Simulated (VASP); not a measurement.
LiW:

```xyz
2
Lattice="3.3350 0.0000 0.0000 0.0000 3.3350 0.0000 0.0000 0.0000 3.3350" Properties=species:S:1:pos:R:3 pbc="T T T"
Li    0.0000    0.0000    0.0000
W     1.6675    1.6675    1.6675
```

* Program: VASP 6.6.1
* Task: relaxation of volume and atoms at fixed shape
* Functional: r2SCAN
* Potentials or basis: VASP PAW PBE potentials, release 64 (Li_sv, W_sv)
* Cutoff: 830 eV
* k mesh: 5 × 5 × 5
* Occupations: methfessel-paxton, width 0.05 eV
* Spin: no spin polarisation

At the start: pressure -24.4 GPa; volume 18.55 Å³/atom.

Problem. Where does the relaxation end?

Solution. Over 14 steps the energy falls by 546.4 meV/atom and the volume is 13.29 Å³/atom (-28.3 %); space group Pm-3m (No. 221, to 0.1 Å) before and after.

Step by step:
```csv
step,energy change (eV),largest force (eV/Å),pressure (GPa),volume (Å³)
1,0.0000,0.0000,-24.42,37.09
2,-0.9468,0.0000,18.67,23.89
3,-1.0927,0.0000,0.31,26.49
4,-1.0924,0.0000,-0.76,26.68
5,-1.0924,0.0000,-0.73,26.68
6,-1.0925,0.0000,-0.65,26.66
7,-1.0925,0.0000,-0.64,26.66
8,-1.0925,0.0000,-0.64,26.66
9,-1.0925,0.0000,-0.63,26.66
10,-1.0925,0.0000,-0.62,26.66
11,-1.0925,0.0000,-0.59,26.65
12,-1.0926,0.0000,-0.53,26.64
13,-1.0926,0.0000,-0.41,26.62
14,-1.0927,0.0000,-0.18,26.58
```

Final structure:
```xyz
2
Lattice="2.9843 0.0000 0.0000 0.0000 2.9843 0.0000 0.0000 0.0000 2.9843" Properties=species:S:1:pos:R:3 pbc="T T T"
Li    0.0000    0.0000    0.0000
W     1.4922    1.4922    1.4922
```

Caveat: the k points lie up to 0.42 Å⁻¹ apart in the final cell, too coarse for converged energies and pressures of a metal; the volume moved by over 15 % at a fixed basis, so the end points are rough; the PAW data sets were made with another functional, which shifts forces and pressure a little.

Cost: the r2SCAN cell relaxation behind this (2 atoms in its input) took 10 min (wall time) on one MPI rank of Intel Xeon 8259CL. Launch command: `mpirun -np 1 vasp_std > vasp.out`. The host was shared, so the time is rough.
